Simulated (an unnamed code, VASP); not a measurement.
## One calculation of S, two programs

INCAR

```
ALGO     = Normal         # electronic algorithm
EDIFF    = 1E-6           # SCF threshold, eV
ENCUT    = 520            # plane-wave cutoff, eV
GGA      = PE             # functional
ISIF     = 2              # what is computed and relaxed
ISMEAR   = 0              # smearing method
ISPIN    = 2              # spin polarisation
LASPH    = True           # aspherical terms in the spheres
LCHARG   = True           # write CHGCAR
LELF     = True           # ELF
LORBIT   = 11             # projections on sites
LREAL    = False          # projectors in reciprocal space
LVHAR    = True         
LWAVE    = False          # write WAVECAR
MAGMOM   = 1              # initial moments
NBANDS   = 13             # bands
NELM     = 150            # most SCF steps
PREC     = Accurate       # precision mode
SIGMA    = 0.1            # smearing width, eV
```

File KPOINTS:

```
k-points
0
Gamma
  10 10 10
```

POSCAR

```
S
1.0
    0.0000000000      2.8331200468      2.8331200468
    2.8331200468      0.0000000000      2.8331200468
    2.8331200468      2.8331200468      0.0000000000
S
1
Direct
    0.7500000000      0.7500000000      0.7500000000
```

Input for the unnamed code:

```yaml
crystal:
  lattice:
    - [0.0, 2.8331200468, 2.8331200468]
    - [2.8331200468, 0.0, 2.8331200468]
    - [2.8331200468, 2.8331200468, 0.0]
  atoms:
    - { symbol: S, position: [0.75, 0.75, 0.75], spin: 1.0 }
magnetization:
  spin_polarized: true
basis:
  ecutwfc: 420
  fft_grid_basis: typed
kpoints:
  mp_grid: { grid: [10, 10, 10] }
hamiltonian:
  xc: pbe
  pseudopotentials: { kind: paw }
scf:
  occupations: { method: gaussian, width: 0.1 }
output:
  forces: true
  stress: true
  eigenvalues: true
  bader: true
  write_density: true
  volumetric_format: npy
  populations: true
```

Alike in both runs: task single point; functional PBE; k mesh 10 × 10 × 10; occupations gaussian, width 0.1 eV; collinear spin.

```csv
,VASP,unnamed code
version,VASP 6.6.1,unnamed code
potentials or method,"VASP PAW PBE potentials, release 64 (S)","scalar-relativistic, plane waves, PAW"
plane-wave cutoff (eV),520,420
valence electrons in the cell,6,6
```

VASP gave:

| Property | Result |
| --- | --- |
| gap on the k mesh at the Fermi level (eV) | none |
| net moment per atom (μB) | 2.00 |
| size of the moment on the site where the two differ most (μB) | 1.22 |

Question: Which values does the unnamed code return?

Answer: gap on the k mesh at the Fermi level (eV): none; net moment per atom (μB): 2.00; size of the moment on the site where the two differ most (μB): 1.94.

Site moments also hang on the region over which each program counts them. A gap of «none» marks a metal or a gap that the smearing closes. The unnamed code's warnings: stability check not made.

Run times:

- unnamed code: 8.1 s of wall time on 1 thread of an Arm Neoverse N1, started by `dft run input.yaml --threads 1 --pin off --max-ram 2560MiB --backend cpu --events-out ev --progress --plain --runs-dir out`.

Each run was timed once on a host shared with other jobs, which can slow it. A time includes anything else that the run computed. The unnamed code was a development build. These times show the scale of the cost.
